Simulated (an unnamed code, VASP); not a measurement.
## One calculation of C, two programs

```
C
1.0
     2.12926   -1.22934   -0.01045
     2.12926    1.22934   -0.01045
    -1.39753    0.00000    3.64639
C
2
Direct
  0.83335 0.83335 0.00004
  0.16665 0.16665 0.99996
```

Alike in both runs: task single point; functional PBEsol; k mesh 6 × 6 × 4; occupations gaussian, width 0.02 eV; no spin polarisation.

|  | VASP | unnamed code |
| --- | --- | --- |
| version | VASP 6.6.1 | unnamed code |
| potentials or method | VASP PAW PBE potentials, release 64 (C) | scalar-relativistic, plane waves, PAW |
| plane-wave cutoff (eV) | 600 | 420 |
| valence electrons in the cell | 8 | 8 |

|  | VASP | unnamed code | unnamed code less VASP |
| --- | --- | --- | --- |
| gap on the k mesh at the Fermi level (eV) | 0.41 | 0.41 | 0.000 |
| least direct gap on the mesh (eV) | 0.41 | 0.41 | 0.000 |
| pressure (GPa) | 0.4 | 0.1 | -0.28 |
| traceless stress, the component that is largest in VASP (GPa) | -1.68 | -1.09 | +0.591 |
| rms of the force components (eV/Å) | 0.026 | 0.026 | 0.0000 |

VASP's potentials were made for PBE, not for PBEsol, and the unnamed code warns of the same on its side. Atom by atom the forces differ by 0.000 eV/Å (rms over components).

The k mesh is coarse, so the values compare programs but aren't converged.

How long it took:

- unnamed code: 0.3 s of wall time on 3 threads of an Intel Xeon at 2.3 GHz, started by `dft run input.yaml --threads 3 --pin off --max-ram 6144MiB --backend cpu --events-out ev --progress --plain --runs-dir out`.

Each run was timed once on a host shared with other jobs, which can slow it. A time includes anything else that the run computed. The unnamed code was a development build.
